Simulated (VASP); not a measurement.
Here is a VASP 6.6.1 calculation.

INCAR

```
ALGO     = Normal         # electronic algorithm
DIPOL    = 0.5 0.5 0.500
EDIFF    = 1E-6           # SCF threshold, eV
ENCUT    = 400            # plane-wave cutoff, eV
GGA      = PE             # functional
GGA_COMPAT= F            
IDIPOL   = 3            
ISIF     = 2              # what is computed and relaxed
ISMEAR   = 0              # smearing method
LASPH    = T              # aspherical terms in the spheres
LCHARG   = T              # write CHGCAR
LDIPOL   = T            
LELF     = T              # ELF
LREAL    = F              # projectors in reciprocal space
LVACPOTAV= T            
LVHAR    = T            
LWAVE    = F              # write WAVECAR
NBANDS   = 16             # bands
NELM     = 120            # most SCF steps
NELMDL   = -8           
PREC     = Accurate       # precision mode
SIGMA    = 0.02           # smearing width, eV
```

File KPOINTS:

```
k-points
0
Gamma
  9 9 1
```

The input POSCAR:

```
GaP
1.0
    4.0530000000      0.0000000000      0.0000000000
   -2.0265000000      3.5100009615      0.0000000000
    0.0000000000      0.0000000000     28.0000000000
Ga P
1 1
Direct
    0.3333333333      0.6666666667      0.5051071429
    0.6666666667      0.3333333333      0.4948928571
```

Potentials or basis: VASP PAW PBE potentials, release 64 (Ga_d, P).

Launch:

```console
$ cat potpaw_PBE.64/Ga_d/POTCAR potpaw_PBE.64/P/POTCAR > POTCAR
$ mpirun -np 1 vasp_std > vasp.out
```

Task: Predict the band gap on the k mesh.

Result: 0.58 eV (least direct gap 1.34 eV).

Forces on the atoms (eV/Å):
```
Ga   0.000  0.000  0.002
P    0.000  0.000 -0.002
```

Caveat: semilocal functionals underestimate gaps, and a narrow one can read as zero.

The PBE single point behind this (2 atoms in its input) took 2.4 min of wall time on one MPI rank of Intel Xeon 8481C. The host was shared, so the time is rough.
